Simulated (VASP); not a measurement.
# GaN (Fm-3m) in VASP: notebook

GaN is run at these levels: PBE0, LDA; tasks: single point.

Program: VASP 6.6.1. These are calculated values, not measurements. Logs are shortened: lines on timing, memory, paths and dates and some standing lists are left out, and cuts for length are marked.

**1. The cell of the first run**

The structure is cubic, space group Fm-3m (No. 225). The conventional cell has a = 4.270 Å, b = 4.270 Å, c = 4.270 Å, α = 90.00°, β = 90.00°, γ = 90.00°. Within 2.8 Å of Ga (site symmetry m-3m) lie 6 N at 2.14 Å. Within 2.8 Å of N (site symmetry m-3m) lie 6 Ga at 2.14 Å.

**2. Single point, PBE0, non-collinear spin, zero start, spin-orbit coupling**

The input, POSCAR:

```
GaN
1.0
    0.0000000000      2.1352350000      2.1352350000
    2.1352350000      0.0000000000      2.1352350000
    2.1352350000      2.1352350000      0.0000000000
Ga N
1 1
Direct
    0.0000000000      0.0000000000      0.0000000000
    0.5000000000      0.5000000000      0.5000000000
```

The input, INCAR.step1:

```
PREC     = Accurate       # precision mode
ENCUT    = 520            # plane-wave cutoff, eV
EDIFF    = 1E-5           # SCF threshold, eV
ISMEAR   = -1             # smearing method
SIGMA    = 0.05           # smearing width, eV
LREAL    = F              # projectors in reciprocal space
LASPH    = T              # aspherical terms in the spheres
NELM     = 150            # most SCF steps
ALGO     = Normal         # electronic algorithm
ISIF     = 2              # what is computed and relaxed
LWAVE    = T              # write WAVECAR
LCHARG   = F              # write CHGCAR
LNONCOLLINEAR= T              # non-collinear magnetism
MAGMOM   = 0 0 0 0 0 0    # initial moments
LORBIT   = 11             # projections on sites
LSORBIT  = T              # spin-orbit coupling
GGA_COMPAT= F            
LORBMOM  = T            
NBANDS   = 30             # bands
GGA      = PE             # functional
```

The input, INCAR.step2:

```
PREC     = Accurate       # precision mode
ENCUT    = 520            # plane-wave cutoff, eV
EDIFF    = 1E-7           # SCF threshold, eV
ISMEAR   = -1             # smearing method
SIGMA    = 0.05           # smearing width, eV
LREAL    = F              # projectors in reciprocal space
LASPH    = T              # aspherical terms in the spheres
NELM     = 150            # most SCF steps
ALGO     = Normal         # electronic algorithm
ISIF     = 2              # what is computed and relaxed
LWAVE    = F              # write WAVECAR
LCHARG   = F              # write CHGCAR
LNONCOLLINEAR= T              # non-collinear magnetism
MAGMOM   = 0 0 0 0 0 0    # initial moments
LORBIT   = 11             # projections on sites
LSORBIT  = T              # spin-orbit coupling
GGA_COMPAT= F            
LORBMOM  = T            
GGA      = PE             # functional
LHFCALC  = T              # exact exchange
AEXX     = 0.25           # exact-exchange fraction
PRECFOCK = Normal       
NBANDS   = 30             # bands
ISTART   = 1
```

The input, KPOINTS:

```
regular mesh
0
Gamma
  5 5 5
```

Potentials or basis: VASP PAW PBE potentials, release 64 (Ga_d, N).

Launch:

```bash
$ cat potpaw_PBE.64/Ga_d/POTCAR potpaw_PBE.64/N/POTCAR > POTCAR
$ cp INCAR.step1 INCAR
$ mpirun -np 1 vasp_ncl > vasp.out
$ cp INCAR.step2 INCAR
$ mpirun -np 1 vasp_ncl > vasp.out
```

OUTCAR:

```text
PREC = Accurate
   ENCUT = 520
   EDIFF = 1E-7
   ISMEAR = -1
   LREAL = F
   LASPH = T
   NELM = 150
   ISIF = 2
   LNONCOLLINEAR = T
   LORBIT = 11
   LSORBIT = T
   GGA = PE
   LHFCALC = T
   AEXX = 0.25
   PRECFOCK = Normal
   ISTART = 1

 ion  position               nearest neighbor table
   1  0.000  0.000  0.000-   2 2.14   2 2.14   2 2.14   2 2.14   2 2.14   2 2.14
   2  0.500  0.500  0.500-   1 2.14   1 2.14   1 2.14   1 2.14   1 2.14   1 2.14

  LATTYP: Found a face centered cubic cell.
 ALAT       =     4.2704700000

  Lattice vectors:

 A1 = (   0.0000000000,   2.1352350000,   2.1352350000)
 A2 = (   2.1352350000,   0.0000000000,   2.1352350000)
 A3 = (   2.1352350000,   2.1352350000,   0.0000000000)

Analysis of symmetry for initial positions (statically):
=====================================================================
 Subroutine PRICEL returns:
 Original cell was already a primitive cell.

 Routine SETGRP: Setting up the symmetry group for a
 face centered cubic supercell.

 Subroutine GETGRP returns: Found 48 space group operations
 (whereof 48 operations were pure point group operations)
 out of a pool of 48 trial point group operations.

The static configuration has the point symmetry O_h .

Analysis of symmetry for dynamics (positions and initial velocities):
=====================================================================
 Subroutine PRICEL returns:
 Original cell was already a primitive cell.

 Routine SETGRP: Setting up the symmetry group for a
 face centered cubic supercell.

 Subroutine GETGRP returns: Found 48 space group operations
 (whereof 48 operations were pure point group operations)
 out of a pool of 48 trial point group operations.

The dynamic configuration has the point symmetry O_h .

Analysis of structural, dynamic, and magnetic symmetry:
=====================================================================
 Subroutine PRICEL returns:
 Original cell was already a primitive cell.

 Routine SETGRP: Setting up the symmetry group for a
 face centered cubic supercell.

 Subroutine GETGRP returns: Found 48 space group operations
 (whereof 48 operations were pure point group operations)
 out of a pool of 48 trial point group operations.

The overall configuration has the point symmetry O_h .

 Subroutine INISYM returns: Found 48 space group operations
 (whereof 48 operations are pure point group operations),
 and found     1 'primitive' translations

----------------------------------------------------------------------------------------

                                     Primitive cell

  volume of cell :      19.4700

  direct lattice vectors                    reciprocal lattice vectors
     0.000000000  2.135235000  2.135235000    -0.234166263  0.234166263  0.234166263
     2.135235000  0.000000000  2.135235000     0.234166263 -0.234166263  0.234166263
     2.135235000  2.135235000  0.000000000     0.234166263  0.234166263 -0.234166263

  length of vectors
     3.019678296  3.019678296  3.019678296     0.405587864  0.405587864  0.405587864

  position of ions in fractional coordinates (direct lattice)
     0.000000000  0.000000000  0.000000000
     0.500000000  0.500000000  0.500000000

  ion indices of the primitive-cell ions
   primitive index   ion index
                 1           1
                 2           2

----------------------------------------------------------------------------------------

 KPOINTS: regular mesh

Automatic generation of k-mesh.
 Grid dimensions read from file:
[... 87 lines left out ...]
   LEPSILON=     F    determine dielectric tensor
   LRPA    =     F    only Hartree local field effects (RPA)
  energy-cutoff  :      520.00
  volume of cell :       19.47
 maximum number of plane-waves:      1066
 NGX is ok and might be reduce to    24

 number of electron      18.0000005 magnetization       0.0000000      0.0000000      0.0000000

 number of electron      18.0000005 magnetization      -0.0000000     -0.0000000     -0.0000000

 Free energy of the ion-electron system (eV)
  ---------------------------------------------------
  ext. energy  EPLUGINS =         0.00000000
  ---------------------------------------------------
  free energy    TOTEN  =       -14.67519102 eV

  energy without entropy =      -14.67519102  energy(sigma->0) =      -14.67519102

 E-fermi :   7.5316     XC(G=0): -10.1103

 val. band max:        6.3630160416   @ k =  -0.2000   0.2000   0.0000
 cond. band min:       9.5271862743   @ k =   0.4000   0.4000   0.0000
 fundamental gap:      3.1641702327
 Fermi energy:         7.5316489725

 k-point     1 :       0.0000    0.0000    0.0000
  band No.  band energies     occupation
      1     -12.2612      1.00000
      2     -12.2612      1.00000
      3     -10.2123      1.00000
      4     -10.2123      1.00000
      5     -10.2123      1.00000
      6     -10.2123      1.00000
[... 319 lines left out ...]
     29      29.0150      0.00000
     30      29.0150      0.00000

------------------------ aborting loop because EDIFF is reached ----------------------------------------

  FORCE on cell =-STRESS in cart. coord.  units (eV):
  Direction    XX          YY          ZZ          XY          YZ          ZX
  --------------------------------------------------------------------------------------
  -------------------------------------------------------------------------------------
  Total       -1.1600636     -1.1600636     -1.1600636      0.0000000      0.0000000      0.0000000
  in kB      -95.4608570    -95.4608570    -95.4608570      0.0000000      0.0000000      0.0000000
  external PRESSURE =     -95.4608570 kB  Pullay stress =       0.0000000 kB

 VOLUME and BASIS-vectors are now :
 -----------------------------------------------------------------------------
  energy-cutoff  :      520.00
  volume of cell :       19.47
      direct lattice vectors                 reciprocal lattice vectors
     0.000000000  2.135235000  2.135235000    -0.234166263  0.234166263  0.234166263
     2.135235000  0.000000000  2.135235000     0.234166263 -0.234166263  0.234166263
     2.135235000  2.135235000  0.000000000     0.234166263  0.234166263 -0.234166263

 POSITION                                       TOTAL-FORCE (eV/Angst)
 -----------------------------------------------------------------------------------
      0.00000      0.00000      0.00000        -0.000000     -0.000000      0.000000
      2.13524      2.13524      2.13524         0.000000      0.000000      0.000000
 -----------------------------------------------------------------------------------
    total drift:                                0.000000      0.000000      0.000000

  FREE ENERGIE OF THE ION-ELECTRON SYSTEM (eV)
  ---------------------------------------------------
  free  energy   TOTEN  =       -14.6751910151 eV

  energy  without entropy=      -14.6751910150  energy(sigma->0) =      -14.67519102

 orbital moment (x)

 # of ion     p       d       tot
 ----------------------------------------
  1        -0.000  -0.000  -0.000
  2        -0.000   0.000  -0.000
 ----------------------------------------
           -0.000  -0.000  -0.000

 orbital moment (y)

 # of ion     p       d       tot
 ----------------------------------------
  1        -0.000  -0.000  -0.000
  2        -0.000   0.000  -0.000
 ----------------------------------------
           -0.000  -0.000  -0.000

 orbital moment (z)

 # of ion     p       d       tot
 ----------------------------------------
  1        -0.000  -0.000  -0.000
  2         0.000   0.000   0.000
 ----------------------------------------
            0.000  -0.000  -0.000

 Spin-Orbit-Coupling matrix elements

 Ion:    1  E_soc:     -0.0083767
 l=   1
     0.0000000    -0.0007025    -0.0007025
    -0.0007025     0.0000000    -0.0007025
    -0.0007025    -0.0007025     0.0000000
 l=   2
     0.0000000    -0.0001464     0.0000000    -0.0001464    -0.0005473
    -0.0001464     0.0000000    -0.0004105    -0.0001464    -0.0001368
     0.0000000    -0.0004105     0.0000000    -0.0004105     0.0000000
    -0.0001464    -0.0001464    -0.0004105     0.0000000    -0.0001368
    -0.0005473    -0.0001368     0.0000000    -0.0001368     0.0000000
 l=   3
     0.0000000     0.0000000     0.0000000     0.0000000     0.0000000     0.0000000     0.0000000
     0.0000000     0.0000000     0.0000000     0.0000000     0.0000000     0.0000000     0.0000000
     0.0000000     0.0000000     0.0000000     0.0000000     0.0000000     0.0000000     0.0000000
     0.0000000     0.0000000     0.0000000     0.0000000     0.0000000     0.0000000     0.0000000
     0.0000000     0.0000000     0.0000000     0.0000000     0.0000000     0.0000000     0.0000000
     0.0000000     0.0000000     0.0000000     0.0000000     0.0000000     0.0000000     0.0000000
     0.0000000     0.0000000     0.0000000     0.0000000     0.0000000     0.0000000     0.0000000

 Ion:    2  E_soc:     -0.0000787
 l=   1
     0.0000000    -0.0000131    -0.0000131
    -0.0000131     0.0000000    -0.0000131
    -0.0000131    -0.0000131     0.0000000
 l=   2
     0.0000000     0.0000000     0.0000000     0.0000000     0.0000000
     0.0000000     0.0000000     0.0000000     0.0000000     0.0000000
     0.0000000     0.0000000     0.0000000     0.0000000     0.0000000
     0.0000000     0.0000000     0.0000000     0.0000000     0.0000000
     0.0000000     0.0000000     0.0000000     0.0000000     0.0000000
 l=   3
     0.0000000     0.0000000     0.0000000     0.0000000     0.0000000     0.0000000     0.0000000
     0.0000000     0.0000000     0.0000000     0.0000000     0.0000000     0.0000000     0.0000000
     0.0000000     0.0000000     0.0000000     0.0000000     0.0000000     0.0000000     0.0000000
     0.0000000     0.0000000     0.0000000     0.0000000     0.0000000     0.0000000     0.0000000
     0.0000000     0.0000000     0.0000000     0.0000000     0.0000000     0.0000000     0.0000000
     0.0000000     0.0000000     0.0000000     0.0000000     0.0000000     0.0000000     0.0000000
     0.0000000     0.0000000     0.0000000     0.0000000     0.0000000     0.0000000     0.0000000

 total charge

# of ion       s       p       d       tot
------------------------------------------
    1        0.655   0.695  10.194  11.544
    2        1.235   2.497   0.000   3.731
--------------------------------------------------
tot          1.890   3.191  10.194  15.276

 magnetization (x)

# of ion       s       p       d       tot
------------------------------------------
    1        0.000   0.000   0.000   0.000
    2       -0.000   0.000   0.000  -0.000
--------------------------------------------------
tot         -0.000   0.000   0.000  -0.000

 magnetization (y)

# of ion       s       p       d       tot
------------------------------------------
    1        0.000  -0.000   0.000  -0.000
    2       -0.000   0.000   0.000  -0.000
--------------------------------------------------
tot         -0.000  -0.000   0.000  -0.000

 magnetization (z)

# of ion       s       p       d       tot
------------------------------------------
    1       -0.000  -0.000   0.000  -0.000
    2       -0.000   0.000   0.000  -0.000
--------------------------------------------------
tot         -0.000  -0.000   0.000  -0.000
```

Wall time 54 min (1 thread of Intel Xeon Platinum 8259CL at 2.50GHz (Skylake/Cascade Lake), shared host); peak memory 0.21 GiB.

What came out:

```yaml
Free_energy: -14.6752 eV
Pressure: -9.5 GPa
Net_moment: 0.00 μB per cell
Valence_electrons_inside_the_program's_atomic_spheres: Ga 11.54; N 3.73
```

Moments on the atoms (μB; x, y, z):
```
Ga  0.00 0.00 0.00
N   0.00 0.00 0.00
```

Caveat: the k points lie up to 0.51 Å⁻¹ apart; the PAW data sets were made with another functional, which shifts forces and pressure a little.

**3. Single point, LDA, non-collinear spin, zero start, spin-orbit coupling**

The input, INCAR:

```
PREC = Accurate
ENCUT = 1330
EDIFF = 1E-6
ISMEAR = -1
SIGMA = 0.05
LREAL = False
LASPH = True
NELM = 200
ALGO = Normal
ISIF = 2
LWAVE = False
LCHARG = True
LNONCOLLINEAR = True
MAGMOM = 0 0 0 0 0 0
LORBIT = 11
LSORBIT = True
GGA_COMPAT = False
LORBMOM = True
GGA = CA
LVHAR = True
NBANDS = 30
```

The input, KPOINTS:

```
regular mesh
0
Gamma
  8 8 8
```

POSCAR is that of step 2.

Potentials or basis: VASP PAW LDA potentials, release 64 (Ga_d, N_h).

Launch:

```bash
$ cat potpaw_LDA.64/Ga_d/POTCAR potpaw_LDA.64/N_h/POTCAR > POTCAR
$ mpirun -np 1 vasp_ncl > vasp.out
```

OUTCAR:

```text
PREC = Accurate
   ENCUT = 1330
   EDIFF = 1E-6
   ISMEAR = -1
   LREAL = False
   LASPH = True
   NELM = 200
   ISIF = 2
   LNONCOLLINEAR = True
   LORBIT = 11
   LSORBIT = True
   GGA = CA

 ion  position               nearest neighbor table
   1  0.000  0.000  0.000-   2 2.14   2 2.14   2 2.14   2 2.14   2 2.14   2 2.14
   2  0.500  0.500  0.500-   1 2.14   1 2.14   1 2.14   1 2.14   1 2.14   1 2.14

  LATTYP: Found a face centered cubic cell.
 ALAT       =     4.2704700000

  Lattice vectors:

 A1 = (   0.0000000000,   2.1352350000,   2.1352350000)
 A2 = (   2.1352350000,   0.0000000000,   2.1352350000)
 A3 = (   2.1352350000,   2.1352350000,   0.0000000000)

[... 1082 lines left out ...]
     0.0000000     0.0000000     0.0000000     0.0000000     0.0000000
 l=   3
     0.0000000     0.0000000     0.0000000     0.0000000     0.0000000     0.0000000     0.0000000
     0.0000000     0.0000000     0.0000000     0.0000000     0.0000000     0.0000000     0.0000000
     0.0000000     0.0000000     0.0000000     0.0000000     0.0000000     0.0000000     0.0000000
     0.0000000     0.0000000     0.0000000     0.0000000     0.0000000     0.0000000     0.0000000
     0.0000000     0.0000000     0.0000000     0.0000000     0.0000000     0.0000000     0.0000000
     0.0000000     0.0000000     0.0000000     0.0000000     0.0000000     0.0000000     0.0000000
     0.0000000     0.0000000     0.0000000     0.0000000     0.0000000     0.0000000     0.0000000

 total charge

# of ion       s       p       d       tot
------------------------------------------
    1        0.729   0.722  10.175  11.626
    2        0.717   1.474   0.000   2.191
--------------------------------------------------
tot          1.446   2.196  10.175  13.817

 magnetization (x)

# of ion       s       p       d       tot
------------------------------------------
    1        0.000  -0.000  -0.000  -0.000
    2       -0.000   0.000   0.000  -0.000
--------------------------------------------------
tot         -0.000   0.000  -0.000  -0.000

 magnetization (y)

# of ion       s       p       d       tot
------------------------------------------
    1        0.000  -0.000   0.000  -0.000
    2        0.000   0.000   0.000   0.000
--------------------------------------------------
tot          0.000   0.000   0.000   0.000

 magnetization (z)

# of ion       s       p       d       tot
------------------------------------------
    1        0.000  -0.000   0.000  -0.000
    2        0.000  -0.000   0.000  -0.000
--------------------------------------------------
tot          0.000  -0.000   0.000  -0.000
```

OSZICAR:

```text
N       E                     dE             d eps       ncg     rms          rms(c)
DAV:   1     0.196852050774E+03    0.19685E+03   -0.14297E+04  2158   0.397E+03
DAV:   2     0.183323497966E+02   -0.17852E+03   -0.16512E+03  1748   0.734E+02
DAV:   3    -0.129024537892E+02   -0.31235E+02   -0.29665E+02  2064   0.187E+02
DAV:   4    -0.147511182340E+02   -0.18487E+01   -0.18323E+01  1862   0.428E+01
DAV:   5    -0.147966320991E+02   -0.45514E-01   -0.45496E-01  2232   0.613E+00    0.701E+00
DAV:   6    -0.130808363924E+02    0.17158E+01   -0.34802E+00  2794   0.419E+01    0.176E+00
DAV:   7    -0.130703115936E+02    0.10525E-01   -0.36333E-01  1936   0.622E+00    0.119E+00
DAV:   8    -0.130499379382E+02    0.20374E-01   -0.74057E-02  2142   0.288E+00    0.559E-01
DAV:   9    -0.130445343700E+02    0.54036E-02   -0.14433E-02  2656   0.229E+00    0.648E-02
DAV:  10    -0.130446428783E+02   -0.10851E-03   -0.16591E-03  2050   0.462E-01    0.503E-02
DAV:  11    -0.130446193038E+02    0.23575E-04   -0.57916E-05  2392   0.879E-02    0.144E-02
DAV:  12    -0.130446171396E+02    0.21642E-05   -0.31846E-06  2366   0.305E-02    0.426E-03
DAV:  13    -0.130446169820E+02    0.15761E-06   -0.14768E-06  1770   0.127E-02
   1 F= -.13044617E+02 E0= -.13044139E+02  d E =-.956634E-03  mag=     0.0000     0.0000    -0.0000
```

stdout:

```text
POSCAR found type information on POSCAR GaN
 POSCAR found :  2 types and       2 ions
 scaLAPACK will be used
 LDA part: xc-table for (Slater(with rela. corr.)+CA(PZ))
 , standard interpolation
 POSCAR, INCAR and KPOINTS ok, starting setup
 FFT: planning ... GRIDC
 FFT: planning ... GRID_SOFT
 FFT: planning ... GRID
 WAVECAR not read
 entering main loop
```

Wall time 1.9 min (1 thread of Intel Xeon Platinum 8259CL at 2.50GHz (Skylake/Cascade Lake), shared host); peak memory 0.36 GiB.

Results:

- Free energy: -13.0446 eV
- Pressure: -12.6 GPa
- Net moment: 0.00 μB per cell
- Valence electrons inside the program's atomic spheres: Ga 11.63; N 2.19

Moments on the atoms (μB; x, y, z):
```
Ga  0.00 0.00 0.00
N   0.00 0.00 0.00
```

Caveat: the cell stands under tension.
